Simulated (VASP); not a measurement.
SiHg, 2 atoms in the cell. It takes space group R-3m (No. 166, trigonal). The conventional cell has a = 4.368 Å, b = 4.368 Å, c = 15.122 Å, α = 90.00°, β = 90.00°, γ = 120.00°. Within 4.7 Å of Si (site symmetry -3m) lie 6 Hg at 3.57 Å and 6 Si at 4.37 Å. Hg (site symmetry -3m) has 6 Si at 3.57 Å and 6 Hg at 4.37 Å within 4.7 Å. The cell was generated, and may not be a known phase.

```yaml
Program: VASP 6.6.1
Task: single point
Functional: PBE
Potentials_or_basis: VASP PAW PBE potentials, release 64 (Si, Hg)
Cutoff: 500 eV
k_mesh: 6 × 6 × 6
Occupations: gaussian, width 0.1 eV
Spin: no spin polarisation
Dipole_correction: no
Further_INCAR_settings: ALGO = Normal; EDIFF = 1e-06; NBANDS = 15
```

Potentials or basis: VASP PAW PBE potentials, release 64 (Si, Hg).

Command:

```console
$ cat potpaw_PBE.64/Si/POTCAR potpaw_PBE.64/Hg/POTCAR > POTCAR
$ mpirun -np 1 vasp_std > vasp.out
```

Hardware: 1 thread of Intel Xeon 8481C, on a shared host.

Problem. Estimate the wall time of this run.

Solution. It took 63 s on 1 thread of Intel Xeon 8481C (shared host), peak memory 0.27 GiB. Counts: scf iterations 12, k points 32.
